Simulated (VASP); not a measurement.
# Li (Im-3m) in VASP: notebook

Li is run at these levels: PBEsol; tasks: relaxation of cell and atoms, single point.

All numbers are computed with VASP 6.6.1; they aren't measurements. Logs are shortened: lines on timing, memory, paths and dates and some standing lists are left out, and cuts for length are marked.

### 1 The cell of the first run

Symmetry: Im-3m, No. 229, cubic system. Conventional cell: a = 3.429 Å, b = 3.429 Å, c = 3.429 Å, α = 90.00°, β = 90.00°, γ = 90.00°. Within 3.9 Å of Li (site symmetry m-3m) lie 14 Li at 2.97 to 3.43 Å.

### 2 Relaxation of cell and atoms, PBEsol

Input file INCAR:

```
SYSTEM = Li
PREC = Accurate
ENCUT = 750
EDIFF = 1E-7
ISMEAR = 1
SIGMA = 0.05
LREAL = .FALSE.
LASPH = .TRUE.
NELM = 120
ALGO = Normal
ISIF = 3
LWAVE = .FALSE.
LCHARG = .FALSE.
GGA = PS
IBRION = 2
NSW = 80
EDIFFG = -0.01
GGA_COMPAT = .FALSE.
NELMIN = 4
```

Input file KPOINTS:

```
regular mesh
0
G
  9 9 9
  0 0 0
```

Input file POSCAR:

```
Li
1.0
    1.7144280408      1.7144280408      1.7144280408
   -1.7144280408      1.7144280408      1.7144280408
   -1.7144280408     -1.7144280408      1.7144280408
Li
1
Direct
    0.0000000000      0.0000000000      0.0000000000
```

Potentials or basis: VASP PAW PBE potentials, release 64 (Li_sv).

Started as:

```bash
cat potpaw_PBE.64/Li_sv/POTCAR > POTCAR
mpirun -np 1 vasp_std > vasp.out
```

OUTCAR:

```text
SYSTEM = Li
   PREC = Accurate
   ENCUT = 750
   EDIFF = 1E-7
   ISMEAR = 1
   LREAL = .FALSE.
   LASPH = .TRUE.
   NELM = 120
   ISIF = 3
   GGA = PS
   IBRION = 2
   NSW = 80
   EDIFFG = -0.01
   NELMIN = 4

 ion  position               nearest neighbor table
   1  0.000  0.000  0.000-

  LATTYP: Found a body centered cubic cell.
 ALAT       =     3.4288560816

  Lattice vectors:

 A1 = (   1.7144280408,  -1.7144280408,  -1.7144280408)
 A2 = (   1.7144280408,   1.7144280408,   1.7144280408)
 A3 = (  -1.7144280408,  -1.7144280408,   1.7144280408)

Analysis of symmetry for initial positions (statically):
=====================================================================
 Subroutine PRICEL returns:
 Original cell was already a primitive cell.

 Routine SETGRP: Setting up the symmetry group for a
 body centered cubic supercell.

 Subroutine GETGRP returns: Found 48 space group operations
 (whereof 48 operations were pure point group operations)
 out of a pool of 48 trial point group operations.

The static configuration has the point symmetry O_h .

Analysis of symmetry for dynamics (positions and initial velocities):
=====================================================================
 Subroutine PRICEL returns:
 Original cell was already a primitive cell.

 Routine SETGRP: Setting up the symmetry group for a
 body centered cubic supercell.

 Subroutine GETGRP returns: Found 48 space group operations
 (whereof 48 operations were pure point group operations)
 out of a pool of 48 trial point group operations.

The dynamic configuration has the point symmetry O_h .

 Subroutine INISYM returns: Found 48 space group operations
 (whereof 48 operations are pure point group operations),
 and found     1 'primitive' translations

----------------------------------------------------------------------------------------

                                     Primitive cell

  volume of cell :      20.1566

  direct lattice vectors                    reciprocal lattice vectors
     1.714428041  1.714428041  1.714428041     0.291642453  0.000000000  0.291642453
    -1.714428041  1.714428041  1.714428041    -0.291642453  0.291642453  0.000000000
    -1.714428041 -1.714428041  1.714428041     0.000000000 -0.291642453  0.291642453

  length of vectors
     2.969476473  2.969476473  2.969476473     0.412444713  0.412444713  0.412444713

  position of ions in fractional coordinates (direct lattice)
     0.000000000  0.000000000  0.000000000

  ion indices of the primitive-cell ions
   primitive index   ion index
                 1           1

----------------------------------------------------------------------------------------

 KPOINTS: regular mesh

Automatic generation of k-mesh.
 Grid dimensions read from file:
 generate k-points for:    9    9    9

 Generating k-lattice:

  Cartesian coordinates                     Fractional coordinates (reciprocal lattice)
     0.032404717  0.000000000  0.032404717     0.111111111  0.000000000  0.000000000
    -0.032404717  0.032404717  0.000000000     0.000000000  0.111111111  0.000000000
     0.000000000 -0.032404717  0.032404717     0.000000000  0.000000000  0.111111111

  Length of vectors
     0.045827190  0.045827190  0.045827190

  Shift w.r.t. Gamma in fractional coordinates (k-lattice)
     0.000000000  0.000000000  0.000000000

 Subroutine IBZKPT returns following result:
 ===========================================

 Found     35 irreducible k-points:

 Following reciprocal coordinates:
            Coordinates               Weight
  0.000000  0.000000  0.000000      1.000000
  0.111111  0.000000  0.000000     12.000000
  0.222222  0.000000  0.000000     12.000000
  0.333333  0.000000  0.000000     12.000000
  0.444444  0.000000  0.000000     12.000000
  0.222222  0.111111  0.000000     24.000000
[... 16 lines left out ...]
  0.111111 -0.444444  0.111111     24.000000
  0.222222 -0.444444  0.111111     24.000000
 [... further k-points ...]
   k-points           NKPTS =     35   k-points in BZ     NKDIM =     35   number of bands    NBANDS=      5
   number of dos      NEDOS =    301   number of ions     NIONS =      1
   total plane-waves  NPLWV =  21952
   dimension x,y,z NGX =    28 NGY =   28 NGZ =   28
   dimension x,y,z NGXF=    56 NGYF=   56 NGZF=   56
   ions per type =               1
   NGX,Y,Z   is equivalent  to a cutoff of  15.68, 15.68, 15.68 a.u.
   NGXF,Y,Z  is equivalent  to a cutoff of  31.35, 31.35, 31.35 a.u.
 SYSTEM =  Li
   PREC   = accura    normal or accurate (medium, high low for compatibility)
   ISTART =      0    job   : 0-new  1-cont  2-samecut
   ICHARG =      2    charge: 1-file 2-atom 10-const
   ISPIN  =      1    spin polarized calculation?
   LNONCOLLINEAR =      F non collinear calculations
   LSORBIT =      F    spin-orbit coupling
   LASPH  =      T    aspherical Exc in radial PAW
   ENCUT  =  750.0 eV  55.12 Ry    7.42 a.u.   6.63  6.63  6.63*2*pi/ulx,y,z
   NELM   =    120;   NELMIN=  4; NELMDL= -5     # of ELM steps
   EDIFF  = 0.1E-06   stopping-criterion for ELM
   LREAL  =      F    real-space projection
   EDIFFG = -.1E-01   stopping-criterion for IOM
   NSW    =     80    number of steps for IOM
   IBRION =      2    ionic relax: 0-MD 1-quasi-New 2-CG
   NFREE  =      1    steps in history (QN), initial steepest desc. (CG)
   ISIF   =      3    stress and relaxation
   ISYM   =      2    0-nonsym 1-usesym 2-fastsym
   POTIM  = 0.5000    time-step for ionic-motion
   TEBEG  =    0.0;   TEEND  =   0.0 temperature during run
   PSTRESS=    0.0 pullay stress
   NELECT =       3.0000    total number of electrons
   NUPDOWN=      -1.0000    fix difference up-down
   EMIN   =  10.00;   EMAX   =-10.00  energy-range for DOS
   EFERMI =   0.00;   METHOD = LEGACY
   ISMEAR =     1;   SIGMA  =   0.05  broadening in eV -4-tet -1-fermi 0-gaus
   EFERMI_NEDOS =   21; number of points for ismear=-14 and -15
   IALGO  =     38    algorithm
   IMIX   =      4    mixing-type and parameters
     AMIX     =   0.40;   BMIX     =  1.00
     AMIX_MAG =   1.60;   BMIX_MAG =  1.00
  volume/ion in A,a.u.               =      20.16       136.02
  Fermi-wavevector in a.u.,A,eV,Ry     =   0.867580  1.639488 10.241028  0.752694
  Thomas-Fermi vector in A             =   1.986134
   LORBIT       =      0    0 simple, 1 ext, 2 COOP (PROOUT), +10 PAW based schemes
   GGA     = PS    functional components
   LHFCALC =     F    Hartree Fock is set to
   AEXX    =    0.0000 exact exchange contribution
   IVDW    =     0    specifies the selected vdW correction
   LEPSILON=     F    determine dielectric tensor
   LRPA    =     F    only Hartree local field effects (RPA)
 conjugate gradient relaxation of ions
 non-spin polarized calculation
 Methfessel and Paxton  Order N= 1 SIGMA  =   0.05
  energy-cutoff  :      750.00
  volume of cell :       20.16
 maximum number of plane-waves:       959
   NGX = 13   NGY = 13   NGZ = 13

 number of electron       3.0000004 magnetization

 Free energy of the ion-electron system (eV)
  ---------------------------------------------------
  ext. energy  EPLUGINS =         0.00000000
  ---------------------------------------------------
  free energy    TOTEN  =        -1.96828673 eV

  energy without entropy =       -1.96751386  energy(sigma->0) =       -1.96802911

 E-fermi :   0.5897     XC(G=0):  -7.0315

 val. band max:        0.5805056767   @ k =   0.4444   0.2222   0.1111
 cond. band min:       0.8336977507   @ k =   0.4444   0.1111   0.1111
 fundamental gap:      0.2531920740
 Fermi energy:         0.5897494629

 k-point     1 :       0.0000    0.0000    0.0000
  band No.  band energies     occupation
      1     -45.2522      2.00000
      2      -2.9328      2.00000
      3      15.3310      0.00000
      4      15.3310      0.00000
      5      15.3310      0.00000

 k-point     2 :       0.1111    0.0000    0.0000
  band No.  band energies     occupation
      1     -45.2497      2.00000
      2      -2.6980      2.00000
      3      13.7339      0.00000
      4      14.3306      0.00000
      5      14.9268      0.00000

 k-point     3 :       0.2222    0.0000    0.0000
  band No.  band energies     occupation
      1     -45.2435      2.00000
      2      -1.9944      2.00000
      3      10.2550      0.00000
      4      12.8285      0.00000
      5      13.9835      0.00000

 k-point     4 :       0.3333    0.0000    0.0000
  band No.  band energies     occupation
      1     -45.2365      2.00000
      2      -0.8407      2.00000
      3       6.9184      0.00000
      4      11.7090      0.00000
      5      13.0954      0.00000

 k-point     5 :       0.4444    0.0000    0.0000
  band No.  band energies     occupation
      1     -45.2319      2.00000
      2       0.5449      2.02177
      3       4.3981      0.00000
      4      11.1313      0.00000
      5      12.5995      0.00000

 k-point     6 :       0.2222    0.1111    0.0000
  band No.  band energies     occupation
      1     -45.2454      2.00000
      2      -2.2281      2.00000
      3      11.9234      0.00000
      4      12.3128      0.00000
      5      13.7603      0.00000
[... 113 lines left out ...]
 k-point    21 :      -0.4444    0.3333    0.1111
  band No.  band energies     occupation
      1     -45.2268      2.00000
      2       2.1406      0.00000
      3       4.1987      0.00000
      4       7.0618      0.00000
      5      13.2415      0.00000

 k-point    22 :       0.1111    0.4444    0.1111
  band No.  band energies     occupation
      1     -45.2348      2.00000
      2      -0.3570      2.00000
      3       7.0716      0.00000
      4       9.1271      0.00000
      5      10.5657      0.00000

 k-point    23 :       0.1111   -0.4444    0.1111
  band No.  band energies     occupation
      1     -45.2311      2.00000
      2       1.1099     -0.00000
      3       4.5004      0.00000
      4       8.5321      0.00000
      5      10.1510      0.00000

 k-point    24 :       0.2222   -0.4444    0.1111
  band No.  band energies     occupation
      1     -45.2312      2.00000
      2       1.0358     -0.00000
      3       5.4571      0.00000
      4       7.0565      0.00000
      5       9.9251      0.00000

 [... further k-points ...]

------------------------ aborting loop because EDIFF is reached ----------------------------------------

  FORCE on cell =-STRESS in cart. coord.  units (eV):
  Direction    XX          YY          ZZ          XY          YZ          ZX
  --------------------------------------------------------------------------------------
  -------------------------------------------------------------------------------------
  Total       -0.0090809     -0.0090809     -0.0090809     -0.0000000     -0.0000000      0.0000000
  in kB       -0.7218055     -0.7218055     -0.7218055     -0.0000000     -0.0000000      0.0000000
  external PRESSURE =      -0.7218055 kB  Pullay stress =       0.0000000 kB

 VOLUME and BASIS-vectors are now :
 -----------------------------------------------------------------------------
  energy-cutoff  :      750.00
  volume of cell :       20.16
      direct lattice vectors                 reciprocal lattice vectors
     1.714428041  1.714428041  1.714428041     0.291642453  0.000000000  0.291642453
    -1.714428041  1.714428041  1.714428041    -0.291642453  0.291642453  0.000000000
    -1.714428041 -1.714428041  1.714428041     0.000000000 -0.291642453  0.291642453

 POSITION                                       TOTAL-FORCE (eV/Angst)
 -----------------------------------------------------------------------------------
      0.00000      0.00000      0.00000        -0.000000      0.000000      0.000000
 -----------------------------------------------------------------------------------
    total drift:                               -0.000000     -0.000000     -0.000000

  FREE ENERGIE OF THE ION-ELECTRON SYSTEM (eV)
  ---------------------------------------------------
  free  energy   TOTEN  =        -1.9682867293 eV

  energy  without entropy=       -1.9675138593  energy(sigma->0) =       -1.96802911

 reached required accuracy - stopping structural energy minimisation
```

Wall time 6.5 s (1 thread of Intel Xeon 8481C, shared host); peak memory 0.14 GiB.

What came out:

- Free energy: -1.9683 eV
- Pressure after relaxing: -0.1 GPa
- Band gap on the k mesh: zero (an odd number of electrons rules out a gap without spin polarisation)

Final structure:
```
CELL_PARAMETERS angstrom
1.71443 1.71443 1.71443
-1.71443 1.71443 1.71443
-1.71443 -1.71443 1.71443
ATOMIC_POSITIONS crystal
Li 0.00000 0.00000 0.00000
```

Caveat: the PAW data sets were made with another functional, which shifts forces and pressure a little.

### 3 Single point, PBEsol

Input file INCAR:

```
PREC = Accurate
ENCUT = 750
EDIFF = 1E-6
ISMEAR = 1
SIGMA = 0.05
LREAL = F
LASPH = T
NELM = 120
ALGO = Normal
ISIF = 2
LWAVE = F
LCHARG = T
GGA = PS
LELF = T
LVHAR = T
NBANDS = 8
GGA_COMPAT = F
```

Input file KPOINTS:

```
Automatic mesh
0
Gamma
  9 9 9
```

POSCAR is that of step 2.

Potentials or basis: VASP PAW PBE potentials, release 64 (Li_sv).

Started as:

```bash
cat potpaw_PBE.64/Li_sv/POTCAR > POTCAR
mpirun -np 1 vasp_std > vasp.out
```

It used 8.3 s of CPU time on 1 thread of Intel Xeon 8481C, with other jobs on the host.

Results (log left out):

- Free energy: -1.9683 eV
- Pressure: -0.1 GPa
- Band gap on the k mesh: zero (an odd number of electrons rules out a gap without spin polarisation)

Levels at points of the mesh, in eV from the Fermi level:
```csv
k point,band 1,band 2,band 3,band 4,band 5
"(0.00, 0.00, 0.00)",-45.84,-3.52,14.74,14.74,14.74
```

Caveat: the PAW data sets were made with another functional, which shifts forces and pressure a little.

### 4 Single point, PBEsol

Input file INCAR:

```
SYSTEM = Li
PREC     = Accurate       ! precision mode
ENCUT    = 750            ! plane-wave cutoff, eV
EDIFF    = 1E-6           ! SCF threshold, eV
ISMEAR   = 1              ! smearing method
SIGMA    = 0.05           ! smearing width, eV
LREAL    = .FALSE.        ! projectors in reciprocal space
LASPH    = .TRUE.         ! aspherical terms in the spheres
NELM     = 120            ! most SCF steps
ALGO     = Normal         ! electronic algorithm
ISIF     = 2              ! what is computed and relaxed
LWAVE    = .FALSE.        ! write WAVECAR
LCHARG   = .FALSE.        ! write CHGCAR
GGA      = PS             ! functional
NBANDS   = 8              ! bands
GGA_COMPAT= .FALSE.
```

Input file KPOINTS:

```
regular mesh
0
G
  9 9 9
  0 0 0
```

POSCAR is that of step 3.

Started as:

```bash
cat potpaw_PBE.64/Li_sv/POTCAR > POTCAR
mpirun -np 1 vasp_std > vasp.out
```

Run time: 7.4 s. Hardware: 1 thread of Intel Xeon (Emerald Rapids), shared host; peak memory 0.14 GiB.

The run converged. Its results:

```yaml
Free_energy: -1.9683 eV
Pressure: -0.1 GPa
Band_gap_on_the_k_mesh: zero (an odd number of electrons rules out a gap without spin polarisation)
```

Levels at points of the mesh, in eV from the Fermi level:
```
           k point  band 1  band 2  band 3  band 4  band 5  band 6
(0.00, 0.00, 0.00)  -45.84   -3.52   14.74   14.74   14.74   19.48
```

Caveat: the PAW data sets were made with another functional, which shifts forces and pressure a little.

The gap in the log of VASP goes by the Fermi energy; the results here count the filled bands.